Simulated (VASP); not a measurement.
A run of VASP 6.6.1:

Contents of INCAR:

```
PREC = Accurate ; ENCUT = 520
EDIFF = 1E-6 ; ISMEAR = 0
SIGMA = 0.1 ; LREAL = Auto
LASPH = T ; NELM = 100
ALGO = Normal ; ISIF = 2
LWAVE = F ; LCHARG = T
LDIPOL = T ; IDIPOL = 3
DIPOL = 0.5 0.5 0.455 ; GGA = PE
IVDW = 12 ; LELF = T
LVHAR = T ; LVACPOTAV = T
NBANDS = 228 ; LUSENCCL = F
```

File KPOINTS:

```
Automatic mesh
0
Gamma
  4 4 1
```

POSCAR

```
Cu36CO
1.0
    7.1267431371      0.0000000000      0.0000000000
   -1.7816857843      7.3460786802      0.0000000000
    0.0000000000      0.0000000000     27.4960786802
Cu C O
36 1 1
Direct
    0.3088235294      0.2352941176      0.3091349897
    0.8088235294      0.2352941176      0.3091349897
    0.6176470588      0.4705882353      0.3248507679
    0.1176470588      0.4705882353      0.3248507679
    0.9264705882      0.7058823529      0.3405665462
    0.4264705882      0.7058823529      0.3405665462
    0.2352941176      0.9411764706      0.3562823244
    0.7352941176      0.9411764706      0.3562823244
    0.5441176471      0.1764705882      0.3719981027
    0.0441176471      0.1764705882      0.3719981027
    0.8529411765      0.4117647059      0.3877138810
    0.3529411765      0.4117647059      0.3877138810
    0.1617647059      0.6470588235      0.4034296592
    0.6617647059      0.6470588235      0.4034296592
    0.4705882353      0.8823529412      0.4191454375
    0.9705882353      0.8823529412      0.4191454375
    0.7794117647      0.1176470588      0.4348612157
    0.2794117647      0.1176470588      0.4348612157
    0.0881347800      0.3513096842      0.4513972275
    0.5880355912      0.3515594866      0.4517447106
    0.3957456403      0.5844641094      0.4673407799
    0.8969206994      0.5840935167      0.4673168635
    0.7042528774      0.8186235597      0.4823645482
    0.2050810255      0.8184085310      0.4824252875
    0.0140032466      0.0555705577      0.4980070664
    0.5149029583      0.0587632903      0.4992186107
    0.3245647855      0.2952027358      0.5161455407
    0.8237782452      0.2961491936      0.5160976148
    0.6312406168      0.5293710462      0.5313508106
    0.1332256631      0.5279474918      0.5319311474
    0.9402109854      0.7588613981      0.5452537767
    0.4408389205      0.7629507915      0.5454615099
    0.2456601859     -0.0071922120      0.5600452362
    0.7511581141     -0.0072898825      0.5600060345
    0.5570483892      0.2259997045      0.5774530679
    0.0568479719      0.2264845999      0.5743876905
    0.5807683661      0.3081495203      0.6403670447
    0.5974442477      0.3653396479      0.6791495456
```

Potentials or basis: VASP PAW PBE potentials, release 64 (Cu, C, O).

Run with:

```console
$ cat potpaw_PBE.64/Cu/POTCAR potpaw_PBE.64/C/POTCAR potpaw_PBE.64/O/POTCAR > POTCAR
$ mpirun -np 1 vasp_std > vasp.out
```

Hardware: 1 × NVIDIA H100 80GB with 1 thread of Intel Xeon 8481C, with other jobs on the host.

Task: How long does it take, and how much memory?

Result: It took 5.2 min on 1 × NVIDIA H100 80GB with 1 thread of Intel Xeon 8481C, on a shared host, peak memory 3.1 GiB. Counts: scf iterations 35, k points 10.
